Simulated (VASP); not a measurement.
The system is FePb2O4.

```xyz
14
Lattice="0.0000 4.7050 4.7050 4.7050 0.0000 4.7050 4.7050 4.7050 0.0000" Properties=species:S:1:pos:R:3 pbc="T T T"
Fe    4.7050    4.7050    4.7050
Fe    7.0575    7.0575    7.0575
Pb    3.5288    3.5288    1.1763
Pb    1.1763    1.1763    1.1763
Pb    3.5287    1.1763    3.5288
Pb    1.1763    3.5287    3.5287
O     3.4535    5.9565    5.9565
O     5.9565    5.9565    3.4535
O     5.9565    3.4535    5.9565
O     3.4535    3.4535    3.4535
O     5.8060    5.8060    8.3090
O     5.8060    8.3090    5.8060
O     8.3090    5.8060    5.8060
O     8.3090    8.3090    8.3090
```

```yaml
Program: VASP 6.6.1
Task: relaxation of cell and atoms
Functional: PBE
Potentials_or_basis: VASP PAW PBE potentials, release 64 (Fe, Pb_d, O)
Cutoff: 600 eV
k_mesh: 2 × 2 × 2
Occupations: gaussian, width 0.15 eV
Spin: collinear spin, ferromagnetic start
Starting_moments: "[4.0, 4.0, 0.0, 0.0, 0.0, 0.0, 0.0, 0.0, 0.0, 0.0, 0.0, 0.0, 0.0, 0.0] μB"
```

At the start: pressure 10.7 GPa; volume 14.88 Å³/atom.

Where does the relaxation end?

Over 5 steps the energy falls by 308.2 meV/atom and the volume is 15.76 Å³/atom (+5.9 %); space group Fd-3m (No. 227, to 0.1 Å) before and after; moment 6.80 μB per cell.

The path:
```
step  energy change (eV)  largest force (eV/Å)  pressure (GPa)  volume (Å³)
   1              0.0000                2.3201           10.69       208.31
   2             -1.8918                1.5136           -6.69       239.69
   3             -1.8913                1.5316           -6.43       238.92
   4             -3.5389                1.1345           -5.11       231.05
   5             -4.3144                0.0250            0.12       220.59
```

Final structure:
```xyz
14
Lattice="0.0000 4.7957 4.7957 4.7957 0.0000 4.7957 4.7957 4.7957 0.0000" Properties=species:S:1:pos:R:3 pbc="T T T"
Fe    4.7957    4.7957    4.7957
Fe    7.1935    7.1935    7.1935
Pb    3.5968    3.5968    1.1989
Pb    1.1989    1.1989    1.1989
Pb    3.5968    1.1989    3.5968
Pb    1.1989    3.5968    3.5968
O     3.7510    5.8404    5.8404
O     5.8404    5.8404    3.7510
O     5.8404    3.7510    5.8404
O     3.7510    3.7510    3.7510
O     6.1488    6.1488    8.2383
O     6.1488    8.2383    6.1488
O     8.2383    6.1488    6.1488
O     8.2383    8.2383    8.2383
```

Caveat: the k points lie up to 0.57 Å⁻¹ apart in the final cell; the run started ferromagnetic, and an antiferromagnetic order may lie lower in energy.

Time and hardware: the PBE cell relaxation behind this (14 atoms in its input) needed 37 min of wall time on one MPI rank of Intel Xeon 8259CL. The command was `mpirun -np 1 vasp_std > vasp.out`. The host was shared, so the time is rough.
